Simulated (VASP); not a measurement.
# InAs (I-4m2) in VASP: single point with r2SCAN

Aim: the single point of InAs with r2SCAN.

Program: VASP 6.6.1. These are calculated values, not measurements. Logs are shortened: lines on timing, memory, paths and dates and some standing lists are left out, and cuts for length are marked.

### Step 1. The cell of the first run

It takes space group I-4m2 (No. 119, tetragonal). The conventional cell has a = 4.363 Å, b = 4.363 Å, c = 6.043 Å, α = 90.00°, β = 90.00°, γ = 90.00°. In (site symmetry -4m2) has 4 As at 2.65 Å within 3.5 Å. As (site symmetry -4m2) has 4 In at 2.65 Å within 3.5 Å.

### Step 2. Single point, r2SCAN, non-collinear spin, zero start, spin-orbit coupling (epitaxial xy strain +1.0%)

File POSCAR:

```
InAs
1.0
    0.0000000000      3.0851363778      3.0212965019
    3.0851363778      0.0000000000      3.0212965019
    3.0851363778      3.0851363778      0.0000000000
In As
1 1
Direct
    0.0000000000      0.0000000000      0.0000000000
    0.2500000000      0.2500000000      0.2500000000
```

File INCAR.step1:

```
PREC     = Accurate       # precision mode
ENCUT    = 520            # plane-wave cutoff, eV
ISMEAR   = -1             # smearing method
SIGMA    = 0.02           # smearing width, eV
LREAL    = False          # projectors in reciprocal space
LASPH    = True           # aspherical terms in the spheres
NELM     = 150            # most SCF steps
MAGMOM   = 0 0 0 0 0 0    # initial moments
LSORBIT  = True           # spin-orbit coupling
GGA_COMPAT= False        
NBANDS   = 30             # bands
GGA      = PE             # functional
ALGO     = Normal         # electronic algorithm
EDIFF    = 1E-4           # SCF threshold, eV
LWAVE    = True           # write WAVECAR
LCHARG   = False          # write CHGCAR
```

File INCAR.step2:

```
PREC     = Accurate       # precision mode
ENCUT    = 520            # plane-wave cutoff, eV
EDIFF    = 1E-6           # SCF threshold, eV
ISMEAR   = -1             # smearing method
SIGMA    = 0.02           # smearing width, eV
LREAL    = False          # projectors in reciprocal space
LASPH    = True           # aspherical terms in the spheres
NELM     = 150            # most SCF steps
ALGO     = Normal         # electronic algorithm
ISIF     = 2              # what is computed and relaxed
LWAVE    = False          # write WAVECAR
LCHARG   = False          # write CHGCAR
MAGMOM   = 0 0 0 0 0 0    # initial moments
LORBIT   = 11             # projections on sites
LSORBIT  = True           # spin-orbit coupling
GGA_COMPAT= False        
LORBMOM  = True         
METAGGA  = R2SCAN         # meta-GGA
LMIXTAU  = True         
NBANDS   = 30             # bands
ISTART   = 1
```

File KPOINTS:

```
Automatic mesh
0
Gamma
  8 8 8
```

Potentials or basis: VASP PAW PBE potentials, release 64 (In_d, As).

On the command line:

```
> cat potpaw_PBE.64/In_d/POTCAR potpaw_PBE.64/As/POTCAR > POTCAR
> cp INCAR.step1 INCAR
> mpirun -np 1 vasp_ncl > vasp.out
> cp INCAR.step2 INCAR
> mpirun -np 1 vasp_ncl > vasp.out
```

OUTCAR:

```text
PREC = Accurate
   ENCUT = 520
   EDIFF = 1E-6
   ISMEAR = -1
   LREAL = False
   LASPH = True
   NELM = 150
   ISIF = 2
   LORBIT = 11
   LSORBIT = True
   METAGGA = R2SCAN
   ISTART = 1

 ion  position               nearest neighbor table
   1  0.000  0.000  0.000-   2 2.65   2 2.65   2 2.65   2 2.65
   2  0.250  0.250  0.250-   1 2.65   1 2.65   1 2.65   1 2.65

  LATTYP: Found a body centered tetragonal cell.
 ALAT       =     4.3630417073
 C/A-ratio  =     1.3849496313

  Lattice vectors:

 A1 = (   0.0000000000,  -3.0851363778,  -3.0212965019)
 A2 = (   0.0000000000,   3.0851363778,  -3.0212965019)
 A3 = (   3.0851363778,   0.0000000000,   3.0212965019)

Analysis of symmetry for initial positions (statically):
=====================================================================
 Subroutine PRICEL returns:
 Original cell was already a primitive cell.

 Routine SETGRP: Setting up the symmetry group for a
 body centered tetragonal supercell.

 Subroutine GETGRP returns: Found  8 space group operations
 (whereof  8 operations were pure point group operations)
 out of a pool of 16 trial point group operations.

The static configuration has the point symmetry D_2d.

Analysis of symmetry for dynamics (positions and initial velocities):
=====================================================================
 Subroutine PRICEL returns:
 Original cell was already a primitive cell.

 Routine SETGRP: Setting up the symmetry group for a
 body centered tetragonal supercell.

 Subroutine GETGRP returns: Found  8 space group operations
 (whereof  8 operations were pure point group operations)
 out of a pool of 16 trial point group operations.

The dynamic configuration has the point symmetry D_2d.

Analysis of structural, dynamic, and magnetic symmetry:
=====================================================================
 Subroutine PRICEL returns:
 Original cell was already a primitive cell.

 Routine SETGRP: Setting up the symmetry group for a
 body centered tetragonal supercell.

 Subroutine GETGRP returns: Found  8 space group operations
 (whereof  8 operations were pure point group operations)
 out of a pool of 16 trial point group operations.

The overall configuration has the point symmetry D_2d.

 Subroutine INISYM returns: Found  8 space group operations
 (whereof  8 operations are pure point group operations),
 and found     1 'primitive' translations

----------------------------------------------------------------------------------------

[... 967 lines left out ...]
    total drift:                                0.000000      0.000000     -0.000000

  FREE ENERGIE OF THE ION-ELECTRON SYSTEM (eV)
  ---------------------------------------------------
  free  energy   TOTEN  =       -38.1024857278 eV

  energy  without entropy=      -38.1024130609  energy(sigma->0) =      -38.10244939

 orbital moment (x)

 # of ion     p       d       tot
 ----------------------------------------
  1         0.000   0.000   0.000
  2        -0.000   0.000  -0.000
 ----------------------------------------
            0.000   0.000   0.000

 orbital moment (y)

 # of ion     p       d       tot
 ----------------------------------------
  1         0.000  -0.000  -0.000
  2         0.000   0.000   0.000
 ----------------------------------------
            0.000  -0.000  -0.000

 orbital moment (z)

 # of ion     p       d       tot
 ----------------------------------------
  1         0.000   0.000   0.000
  2         0.000   0.000   0.000
 ----------------------------------------
            0.000   0.000   0.000

 Spin-Orbit-Coupling matrix elements

 Ion:    1  E_soc:     -0.0678039
 l=   1
     0.0000000    -0.0050890    -0.0050701
    -0.0050890     0.0000000    -0.0050890
    -0.0050701    -0.0050890     0.0000000
 l=   2
     0.0000000    -0.0012524     0.0000000    -0.0012524    -0.0049618
    -0.0012524     0.0000000    -0.0037213    -0.0012624    -0.0012411
     0.0000000    -0.0037213     0.0000000    -0.0037213     0.0000000
    -0.0012524    -0.0012624    -0.0037213     0.0000000    -0.0012411
    -0.0049618    -0.0012411     0.0000000    -0.0012411     0.0000000
 l=   3
     0.0000000     0.0000000     0.0000000     0.0000000     0.0000000     0.0000000     0.0000000
     0.0000000     0.0000000     0.0000000     0.0000000     0.0000000     0.0000000     0.0000000
     0.0000000     0.0000000     0.0000000     0.0000000     0.0000000     0.0000000     0.0000000
     0.0000000     0.0000000     0.0000000     0.0000000     0.0000000     0.0000000     0.0000000
     0.0000000     0.0000000     0.0000000     0.0000000     0.0000000     0.0000000     0.0000000
     0.0000000     0.0000000     0.0000000     0.0000000     0.0000000     0.0000000     0.0000000
     0.0000000     0.0000000     0.0000000     0.0000000     0.0000000     0.0000000     0.0000000

 Ion:    2  E_soc:     -0.0251107
 l=   1
     0.0000000    -0.0042274    -0.0040939
    -0.0042274     0.0000000    -0.0042274
    -0.0040939    -0.0042274     0.0000000
 l=   2
     0.0000000    -0.0000012     0.0000000    -0.0000012    -0.0000009
    -0.0000012     0.0000000    -0.0000008    -0.0000012    -0.0000003
     0.0000000    -0.0000008     0.0000000    -0.0000008     0.0000000
    -0.0000012    -0.0000012    -0.0000008     0.0000000    -0.0000003
    -0.0000009    -0.0000003     0.0000000    -0.0000003     0.0000000
 l=   3
     0.0000000     0.0000000     0.0000000     0.0000000     0.0000000     0.0000000     0.0000000
     0.0000000     0.0000000     0.0000000     0.0000000     0.0000000     0.0000000     0.0000000
     0.0000000     0.0000000     0.0000000     0.0000000     0.0000000     0.0000000     0.0000000
     0.0000000     0.0000000     0.0000000     0.0000000     0.0000000     0.0000000     0.0000000
     0.0000000     0.0000000     0.0000000     0.0000000     0.0000000     0.0000000     0.0000000
     0.0000000     0.0000000     0.0000000     0.0000000     0.0000000     0.0000000     0.0000000
     0.0000000     0.0000000     0.0000000     0.0000000     0.0000000     0.0000000     0.0000000

 total charge

# of ion       s       p       d       tot
------------------------------------------
    1        0.834   0.726   9.886  11.446
    2        1.216   1.590   0.021   2.826
--------------------------------------------------
tot          2.050   2.316   9.907  14.273

 magnetization (x)

# of ion       s       p       d       tot
------------------------------------------
    1       -0.000   0.000  -0.000   0.000
    2        0.000   0.000  -0.000   0.000
--------------------------------------------------
tot          0.000   0.000  -0.000   0.000

 magnetization (y)

# of ion       s       p       d       tot
------------------------------------------
    1        0.000  -0.000   0.000  -0.000
    2        0.000  -0.000   0.000  -0.000
--------------------------------------------------
tot          0.000  -0.000   0.000  -0.000

 magnetization (z)

# of ion       s       p       d       tot
------------------------------------------
    1       -0.000   0.000  -0.000  -0.000
    2        0.000   0.000   0.000   0.000
--------------------------------------------------
tot         -0.000   0.000  -0.000  -0.000
```

OUTCAR.step1:

```text
PREC = Accurate
   ENCUT = 520
   ISMEAR = -1
   LREAL = False
   LASPH = True
   NELM = 150
   LSORBIT = True
   GGA = PE
   EDIFF = 1E-4
[... 1074 lines left out ...]
     0.0000000     0.0000000     0.0000000     0.0000000     0.0000000     0.0000000     0.0000000
     0.0000000     0.0000000     0.0000000     0.0000000     0.0000000     0.0000000     0.0000000
     0.0000000     0.0000000     0.0000000     0.0000000     0.0000000     0.0000000     0.0000000
     0.0000000     0.0000000     0.0000000     0.0000000     0.0000000     0.0000000     0.0000000
     0.0000000     0.0000000     0.0000000     0.0000000     0.0000000     0.0000000     0.0000000

=======================================================================

 ========================================================
```

Wall time 27 min (1 thread of Intel Xeon 8259CL, shared host); peak memory 0.52 GiB.

What came out:

| Quantity | Value |
| --- | --- |
| Free energy | -38.1025 eV |
| Pressure | -0.5 GPa |
| Net moment | 0.00 μB per cell |
| Valence electrons inside the program's atomic spheres | In 11.45; As 2.83 |

Moments on the atoms (μB; x, y, z):
```
In  0.00 0.00 0.00
As  0.00 0.00 0.00
```

Caveat: the cell differs from its parent crystal (epitaxial xy strain +1.0%); the PAW data sets were made with another functional, which shifts forces and pressure a little.
